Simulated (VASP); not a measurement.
# Y in VASP: further runs

Y is run at these levels: PBEsol; tasks: single point.

Program: VASP 6.6.1. These are calculated values, not measurements. Logs are shortened: lines on timing, memory, paths and dates and some standing lists are left out, and cuts for length are marked.

## 1. The cell of the first run

The structure is hexagonal, space group P6_3/mmc (No. 194). The conventional cell has a = 3.598 Å, b = 3.598 Å, c = 5.585 Å, α = 90.00°, β = 90.00°, γ = 120.00°. Y (site symmetry -6m2) has 12 Y at 3.48 to 3.60 Å within 4.6 Å.

## 2. Single point, PBEsol

File INCAR:

```
SYSTEM = Y
PREC = Accurate
ENCUT = 520
EDIFF = 1E-7
ISMEAR = 0
SIGMA = 0.1
LREAL = .False.
LASPH = .True.
NELM = 80
ALGO = Fast
ISIF = 2
LWAVE = .False.
LCHARG = .False.
GGA = PS
ISYM = 0
NBANDS = 18
```

File KPOINTS:

```
regular mesh
0
Gamma
  10 6 13
  0 0 0
```

File POSCAR:

```
Y
1.0
    3.5976028896      0.0000000000      0.0000000000
   -1.7988014448      6.3951490458      0.0000000000
    1.7988014448      1.5178786052      2.7208646518
Y
2
Direct
    0.0833333333      0.7500000000      0.5833333333
    0.9166666667      0.2500000000      0.4166666667
```

Potentials or basis: VASP PAW PBE potentials, release 64 (Y_sv).

Run with:

```console
$ cat potpaw_PBE.64/Y_sv/POTCAR > POTCAR
$ mpirun -np 1 vasp_std > vasp.out
```

OUTCAR:

```text
SYSTEM = Y
   PREC = Accurate
   ENCUT = 520
   EDIFF = 1E-7
   ISMEAR = 0
   LREAL = .False.
   LASPH = .True.
   NELM = 80
   ISIF = 2
   GGA = PS
   ISYM = 0

 ion  position               nearest neighbor table
   1  0.083  0.750  0.583-   2 3.48   2 3.48   2 3.48   2 3.48   2 3.48   2 3.48
   2  0.917  0.250  0.417-   1 3.48   1 3.48   1 3.48   1 3.48   1 3.48   1 3.48

IMPORTANT INFORMATION: All symmetrisations will be switched off!
NOSYMM: (Re-)initialisation of all symmetry stuff for point group C_1.

----------------------------------------------------------------------------------------

                                     Primitive cell

  volume of cell :      62.5995

  direct lattice vectors                    reciprocal lattice vectors
     3.597602890  0.000000000  0.000000000     0.277962863  0.078184261 -0.227381475
    -1.798801445  6.395149046  0.000000000     0.000000000  0.156368521 -0.087232723
     1.798801445  1.517878605  2.720864652     0.000000000  0.000000000  0.367530226

  length of vectors
     3.597602890  6.643313778  3.597602890     0.367530226  0.179054915  0.367530226

  position of ions in fractional coordinates (direct lattice)
     0.083333333  0.750000000  0.583333333
     0.916666667  0.250000000  0.416666667

  ion indices of the primitive-cell ions
   primitive index   ion index
                 1           1
                 2           2

----------------------------------------------------------------------------------------

 KPOINTS: regular mesh

Automatic generation of k-mesh.
 Grid dimensions read from file:
 generate k-points for:   10    6   13

 Generating k-lattice:

  Cartesian coordinates                     Fractional coordinates (reciprocal lattice)
     0.027796286  0.007818426 -0.022738147     0.100000000  0.000000000  0.000000000
     0.000000000  0.026061420 -0.014538787     0.000000000  0.166666667 -0.000000000
     0.000000000  0.000000000  0.028271556     0.000000000  0.000000000  0.076923077

  Length of vectors
     0.036753023  0.029842486  0.028271556

  Shift w.r.t. Gamma in fractional coordinates (k-lattice)
     0.000000000  0.000000000  0.000000000

 -----------------------------------------------------------------------------
|                                                                             |
|           W    W    AA    RRRRR   N    N  II  N    N   GGGG   !!!           |
|           W    W   A  A   R    R  NN   N  II  NN   N  G    G  !!!           |
[... 63 lines left out ...]
   LNONCOLLINEAR =      F non collinear calculations
   LSORBIT =      F    spin-orbit coupling
   LASPH  =      T    aspherical Exc in radial PAW
   ENCUT  =  520.0 eV  38.22 Ry    6.18 a.u.   6.69 12.35  6.69*2*pi/ulx,y,z
   NELM   =     80;   NELMIN=  2; NELMDL= -5     # of ELM steps
   EDIFF  = 0.1E-06   stopping-criterion for ELM
   LREAL  =      F    real-space projection
   EDIFFG = 0.1E-05   stopping-criterion for IOM
   NSW    =      0    number of steps for IOM
   IBRION =     -1    ionic relax: 0-MD 1-quasi-New 2-CG
   NFREE  =      0    steps in history (QN), initial steepest desc. (CG)
   ISIF   =      2    stress and relaxation
   ISYM   =      0    0-nonsym 1-usesym 2-fastsym
   POTIM  = 0.5000    time-step for ionic-motion
   TEBEG  =    0.0;   TEEND  =   0.0 temperature during run
   PSTRESS=    0.0 pullay stress
   NELECT =      22.0000    total number of electrons
   NUPDOWN=      -1.0000    fix difference up-down
   EMIN   =  10.00;   EMAX   =-10.00  energy-range for DOS
   EFERMI =   0.00;   METHOD = LEGACY
   ISMEAR =     0;   SIGMA  =   0.10  broadening in eV -4-tet -1-fermi 0-gaus
   EFERMI_NEDOS =   21; number of points for ismear=-14 and -15
   IALGO  =     68    algorithm
   IMIX   =      4    mixing-type and parameters
     AMIX     =   0.40;   BMIX     =  1.00
     AMIX_MAG =   1.60;   BMIX_MAG =  1.00
  volume/ion in A,a.u.               =      31.30       211.22
  Fermi-wavevector in a.u.,A,eV,Ry     =   1.155293  2.183187 18.159720  1.334702
  Thomas-Fermi vector in A             =   2.291923
   LORBIT       =      0    0 simple, 1 ext, 2 COOP (PROOUT), +10 PAW based schemes
   GGA     = PS    functional components
   LHFCALC =     F    Hartree Fock is set to
   AEXX    =    0.0000 exact exchange contribution
   IVDW    =     0    specifies the selected vdW correction
   LEPSILON=     F    determine dielectric tensor
   LRPA    =     F    only Hartree local field effects (RPA)
 non-spin polarized calculation
 RMM-DIIS sequential band-by-band and
 Gauss-broadening in eV      SIGMA  =   0.10
  energy-cutoff  :      520.00
  volume of cell :       62.60
 maximum number of plane-waves:      1725
   NGX = 13   NGY = 25   NGZ = 13

 number of electron      21.9999999 magnetization

 Free energy of the ion-electron system (eV)
  ---------------------------------------------------
  ext. energy  EPLUGINS =         0.00000000
  ---------------------------------------------------
  free energy    TOTEN  =       -13.64932820 eV

  energy without entropy =      -13.63149296  energy(sigma->0) =      -13.64041058

 E-fermi :   3.1158     XC(G=0):  -9.7235

 val. band max:        3.1115483781   @ k =   0.0000  -0.1667   0.3846
 cond. band min:       3.1176299841   @ k =  -0.1000   0.5000   0.3077
 fundamental gap:      0.0060816060
 Fermi energy:         3.1157804415

 k-point     1 :       0.0000    0.0000    0.0000
  band No.  band energies     occupation
      1     -39.3637      2.00000
      2     -39.2687      2.00000
      3     -19.7329      2.00000
      4     -19.1701      2.00000
      5     -19.1697      2.00000
      6     -19.0596      2.00000
[... 481 lines left out ...]
      5     -19.3418      2.00000
      6     -19.2614      2.00000
[... 10 lines left out ...]
     17       6.9100      0.00000
     18       7.1327      0.00000

 [... further k-points ...]
[... 5 lines left out ...]
  --------------------------------------------------------------------------------------
  -------------------------------------------------------------------------------------
  Total       -0.0324690     -0.0437742     -0.0370793      0.0003509      0.0149776     -0.0034196
  in kB       -0.8310144     -1.1203618     -0.9490107      0.0089808      0.3833382     -0.0875228
  external PRESSURE =      -0.9667956 kB  Pullay stress =       0.0000000 kB

 VOLUME and BASIS-vectors are now :
 -----------------------------------------------------------------------------
  energy-cutoff  :      520.00
  volume of cell :       62.60
      direct lattice vectors                 reciprocal lattice vectors
     3.597602890  0.000000000  0.000000000     0.277962863  0.078184261 -0.227381475
    -1.798801445  6.395149046  0.000000000     0.000000000  0.156368521 -0.087232723
     1.798801445  1.517878605  2.720864652     0.000000000  0.000000000  0.367530226

 POSITION                                       TOTAL-FORCE (eV/Angst)
 -----------------------------------------------------------------------------------
     -0.00000      5.68179      1.58717         0.000432     -0.001782     -0.003673
      3.59760      2.23124      1.13369        -0.000432      0.001782      0.003673
 -----------------------------------------------------------------------------------
    total drift:                                0.000003      0.000002     -0.000000

  FREE ENERGIE OF THE ION-ELECTRON SYSTEM (eV)
  ---------------------------------------------------
  free  energy   TOTEN  =       -13.6493282048 eV

  energy  without entropy=      -13.6314929605  energy(sigma->0) =      -13.64041058
```

stdout:

```text
POSCAR found type information on POSCAR Y
 POSCAR found :  1 types and       2 ions
[... 60 lines left out ...]
 num prob  num prob  num prob  num prob  num prob  num prob  num prob  num prob  num prob  num prob  num prob  num prob  num prob  num prob  num prob  num prob  num prob  num prob  num prob  num prob  num prob  num prob  num prob  num prob  num prob  num prob  num prob  num prob  num prob  num prob  num prob  num prob WARNING in EDDRMM: call to ZHEGV failed, returncode =   6  3      9
 num prob  num prob  num prob  num prob  num prob  num prob  num prob  num prob  num prob  num prob  num prob  num prob  num prob  num prob  num prob  num prob  num prob  num prob  num prob  num prob  num prob  num prob  num prob  num prob WARNING in EDDRMM: call to ZHEGV failed, returncode =   6  3      9
 num prob  num prob  num prob  num prob  num prob  num prob  num prob  num prob  num prob RMM:  21    -0.136493282048E+02   -0.90476E-07   -0.86160E-07 13902   0.239E-03
```

Run time: 13 min. Hardware: 1 thread of Intel Xeon 8481C, shared host; peak memory 0.53 GiB.

What came out:

* Free energy: -13.6493 eV
* Pressure: -0.1 GPa
* Largest force: 0.004 eV/Å
* Band gap on the k mesh: zero (bands 11 and 12 overlap by 1.61 eV)

Forces on the atoms (eV/Å):
```
Y    0.000 -0.002 -0.004
Y    0.000  0.002  0.004
```

Caveat: the PAW data sets were made with another functional, which shifts forces and pressure a little.

## 3. Single point, PBEsol

This run uses another cell than the first one, of 33.18 Å³/atom.

File INCAR:

```
SYSTEM = Y
ALGO = Normal
EDIFF = 1E-6
ENCUT = 500
GGA = PS
GGA_COMPAT = .False.
ISIF = 2
ISMEAR = 0
LASPH = .True.
LCHARG = .False.
LREAL = .False.
LWAVE = .False.
NBANDS = 18
NELM = 120
PREC = Accurate
SIGMA = 0.1
```

File KPOINTS:

```
k-points
0
Gamma
  6 6 4
  0 0 0
```

File POSCAR:

```
Y
1.0
    3.6514992371      0.0000000000      0.0000000000
   -1.8257496185      3.1622911012      0.0000000000
    0.0000000000      0.0000000000      5.7474000000
Y
2
Direct
    0.3333333333      0.6666666667      0.2500000000
    0.6666666667      0.3333333333      0.7500000000
```

Potentials or basis: VASP PAW PBE potentials, release 64 (Y_sv).

Run with:

```console
$ cat potpaw_PBE.64/Y_sv/POTCAR > POTCAR
$ mpirun -np 1 vasp_std > vasp.out
```

OUTCAR:

```text
SYSTEM = Y
   EDIFF = 1E-6
   ENCUT = 500
   GGA = PS
   ISIF = 2
   ISMEAR = 0
   LASPH = .True.
   LREAL = .False.
   NELM = 120
   PREC = Accurate

 ion  position               nearest neighbor table
   1  0.333  0.667  0.250-   2 3.56   2 3.56   2 3.56   2 3.56   2 3.56   2 3.56
   2  0.667  0.333  0.750-   1 3.56   1 3.56   1 3.56   1 3.56   1 3.56   1 3.56

  LATTYP: Found a hexagonal cell.
 ALAT       =     3.6514992371
 C/A-ratio  =     1.5739836234

  Lattice vectors:

 A1 = (   3.6514992371,   0.0000000000,   0.0000000000)
 A2 = (  -1.8257496185,   3.1622911012,   0.0000000000)
 A3 = (   0.0000000000,   0.0000000000,   5.7474000000)

Analysis of symmetry for initial positions (statically):
=====================================================================
 Subroutine PRICEL returns:
 Original cell was already a primitive cell.

 Routine SETGRP: Setting up the symmetry group for a
 hexagonal supercell.

 Subroutine GETGRP returns: Found 24 space group operations
 (whereof 12 operations were pure point group operations)
 out of a pool of 24 trial point group operations.
[... 158 lines left out ...]
  free energy    TOTEN  =       -13.63042405 eV

  energy without entropy =      -13.61006164  energy(sigma->0) =      -13.62024284

 E-fermi :   2.8862     XC(G=0):  -9.4947

 val. band max:        2.8460199068   @ k =   0.3333   0.1667   0.2500
 cond. band min:       2.8967513086   @ k =   0.5000  -0.0000   0.5000
 fundamental gap:      0.0507314018
 Fermi energy:         2.8862391163

 k-point     1 :       0.0000    0.0000    0.0000
  band No.  band energies     occupation
      1     -39.7945      2.00000
      2     -39.7245      2.00000
      3     -20.0729      2.00000
      4     -19.6173      2.00000
      5     -19.6173      2.00000
      6     -19.5314      2.00000
[... 418 lines left out ...]
      5     -19.8269      2.00000
      6     -19.8269      2.00000
[... 10 lines left out ...]
     17       7.3144      0.00000
     18       7.3144      0.00000

------------------------ aborting loop because EDIFF is reached ----------------------------------------

  FORCE on cell =-STRESS in cart. coord.  units (eV):
  Direction    XX          YY          ZZ          XY          YZ          ZX
  --------------------------------------------------------------------------------------
  -------------------------------------------------------------------------------------
  Total       -0.7748825     -0.7748825     -1.2679769     -0.0000000      0.0000000      0.0000000
  in kB      -18.7069050    -18.7069050    -30.6109950     -0.0000000      0.0000000      0.0000000
  external PRESSURE =     -22.6749350 kB  Pullay stress =       0.0000000 kB

 VOLUME and BASIS-vectors are now :
 -----------------------------------------------------------------------------
  energy-cutoff  :      500.00
  volume of cell :       66.37
      direct lattice vectors                 reciprocal lattice vectors
     3.651499237  0.000000000  0.000000000     0.273860115  0.158113211  0.000000000
    -1.825749618  3.162291101  0.000000000     0.000000000  0.316226422  0.000000000
     0.000000000  0.000000000  5.747400000     0.000000000  0.000000000  0.173991718

 POSITION                                       TOTAL-FORCE (eV/Angst)
 -----------------------------------------------------------------------------------
     -0.00000      2.10819      1.43685        -0.000000      0.000000      0.000000
      1.82575      1.05410      4.31055         0.000000     -0.000000      0.000000
 -----------------------------------------------------------------------------------
    total drift:                                0.000000     -0.000000      0.000000

  FREE ENERGIE OF THE ION-ELECTRON SYSTEM (eV)
  ---------------------------------------------------
  free  energy   TOTEN  =       -13.6304240538 eV

  energy  without entropy=      -13.6100616350  energy(sigma->0) =      -13.62024284
```

OSZICAR:

```text
N       E                     dE             d eps       ncg     rms          rms(c)
DAV:   1     0.884258355963E+02    0.88426E+02   -0.10945E+04   756   0.111E+03
DAV:   2    -0.655031601607E+01   -0.94976E+02   -0.93680E+02   948   0.258E+02
DAV:   3    -0.139320926186E+02   -0.73818E+01   -0.72555E+01  1336   0.424E+01
DAV:   4    -0.141144347399E+02   -0.18234E+00   -0.18219E+00   900   0.695E+00
DAV:   5    -0.141206433861E+02   -0.62086E-02   -0.62078E-02  1062   0.861E-01    0.331E+01
DAV:   6    -0.137229119313E+02    0.39773E+00   -0.47399E-01   802   0.411E+00    0.206E+01
DAV:   7    -0.136451762859E+02    0.77736E-01   -0.94954E-01   988   0.528E+00    0.180E+00
DAV:   8    -0.136308885196E+02    0.14288E-01   -0.16375E-01   892   0.233E+00    0.867E-01
DAV:   9    -0.136303800525E+02    0.50847E-03   -0.43968E-03   974   0.407E-01    0.343E-01
DAV:  10    -0.136304448541E+02   -0.64802E-04   -0.13809E-03   880   0.319E-01    0.201E-01
DAV:  11    -0.136304266653E+02    0.18189E-04   -0.74332E-05  1124   0.652E-02    0.270E-02
DAV:  12    -0.136304228189E+02    0.38464E-05   -0.23777E-05   836   0.416E-02    0.297E-02
DAV:  13    -0.136304238846E+02   -0.10657E-05   -0.61371E-06   834   0.224E-02    0.262E-03
DAV:  14    -0.136304240538E+02   -0.16920E-06   -0.16453E-07   474   0.286E-03
   1 F= -.13630424E+02 E0= -.13620243E+02  d E =-.203624E-01
```

stdout:

```text
POSCAR found type information on POSCAR Y
 POSCAR found :  1 types and       2 ions
 scaLAPACK will be used
 -----------------------------------------------------------------------------
|                                                                             |
|                                                                             |
|     You enforced a specific xc type in the INCAR file but a different       |
|     I HOPE YOU KNOW WHAT YOU ARE DOING!                                     |
|                                                                             |
 -----------------------------------------------------------------------------

 LDA part: xc-table for (Slater+PW92), standard interpolation
 POSCAR, INCAR and KPOINTS ok, starting setup
 FFT: planning ... GRIDC
 FFT: planning ... GRID_SOFT
 FFT: planning ... GRID
 WAVECAR not read
 entering main loop
```

It took 56 s on 1 thread of Intel Xeon (Emerald Rapids), shared host; peak memory 0.18 GiB.

Results:

* Free energy: -13.6304 eV
* Pressure: -2.3 GPa
* Band gap on the k mesh: zero (bands 11 and 12 overlap by 1.37 eV)

Stress tensor (GPa, compression positive):
```
-1.87  0.00  0.00
 0.00 -1.87  0.00
 0.00  0.00 -3.06
```

Caveat: the PAW data sets were made with another functional, which shifts forces and pressure a little.

## 4. Single point, PBEsol (shear of c along a, cell held: +1.0 %, then relaxed in part)

File INCAR:

```
SYSTEM = Y
PREC = Accurate
ENCUT = 520
EDIFF = 1E-6
ISMEAR = 0
SIGMA = 0.1
LREAL = .False.
LASPH = .True.
NELM = 60
ALGO = Fast
ISIF = 2
LWAVE = .False.
LCHARG = .False.
GGA = PS
NBANDS = 18
```

File KPOINTS:

```
regular mesh
0
Gamma
  18 18 10
  0 0 0
```

File POSCAR:

```
Y
1.0
    3.5975166234      0.0000000000      0.0000000000
   -1.7987583117      3.1155407864      0.0000000000
    0.0558576011      0.0000000000      5.5857601116
Y
2
Direct
    0.3333333333      0.6666666667      0.2500000000
    0.6666666666      0.3333333333      0.7500000000
```

Run with:

```console
$ cat potpaw_PBE.64/Y_sv/POTCAR > POTCAR
$ mpirun -np 1 vasp_std > vasp.out
```

Wall time 29 min (1 thread of Oxide Virtual Turin-like, shared host); peak memory 0.88 GiB.

The run converged. Its results:

```yaml
Free_energy: -13.6475 eV
Pressure: -0.1 GPa
Band_gap_on_the_k_mesh: zero (bands 11 and 12 overlap by 1.60 eV)
```

Stress tensor (GPa, compression positive):
```
-0.10  0.00 -0.26
 0.00 -0.10  0.00
-0.26  0.00 -0.08
```

Levels at points of the mesh, in eV from the Fermi level:
```tsv
k point	band 9	band 10	band 11	band 12	band 13	band 14
(0.00, 0.00, 0.00)	-4.77	-1.93	1.13	1.77	1.77	2.18
(0.50, 0.00, 0.00)	-1.71	-1.28	-0.87	-0.04	1.44	1.52
(0.00, 0.50, 0.00)	-1.71	-1.28	-0.87	-0.04	1.44	1.52
(0.00, 0.00, 0.50)	-3.25	-3.25	1.01	1.01	1.66	1.66
(0.50, 0.00, 0.50)	-1.74	-1.72	0.06	0.10	1.48	1.55
(0.00, 0.50, 0.50)	-1.73	-1.73	0.08	0.08	1.52	1.52
```

Caveat: the cell differs from its parent crystal (shear of c along a, cell held: +1.0 %, then relaxed in part); the PAW data sets were made with another functional, which shifts forces and pressure a little.

## 5. The runs side by side

```csv
cell,k mesh,cutoff (eV),gap on the mesh (eV),pressure (GPa)
"a = 3.598, b = 6.643 Å, angles 74.3, 60.0, 105.7°, 2 atoms, atomic positions A",10 × 6 × 13,520,none,-0.1
"a = 3.651, b = 3.651, c = 5.747 Å, angles 90.0, 90.0, 120.0°, 2 atoms, atomic positions B",6 × 6 × 4,500,none,-2.3
"a = 3.598, b = 3.598, c = 5.586 Å, angles 90.3, 89.4, 120.0°, 2 atoms, atomic positions B",18 × 18 × 10,520,none,-0.1
```

Alike in all rows: task single point; level PBEsol; potentials or basis VASP PAW PBE potentials, release 64 (Y_sv); no spin polarisation; smearing gaussian 0.1 eV.

Caveats: the PAW data sets were made with another functional, which shifts forces and pressure a little.

Total energies depend on the potentials used, so only differences within one code and one set of settings carry meaning.

The gap in the log of VASP goes by the Fermi energy; the results here count the filled bands.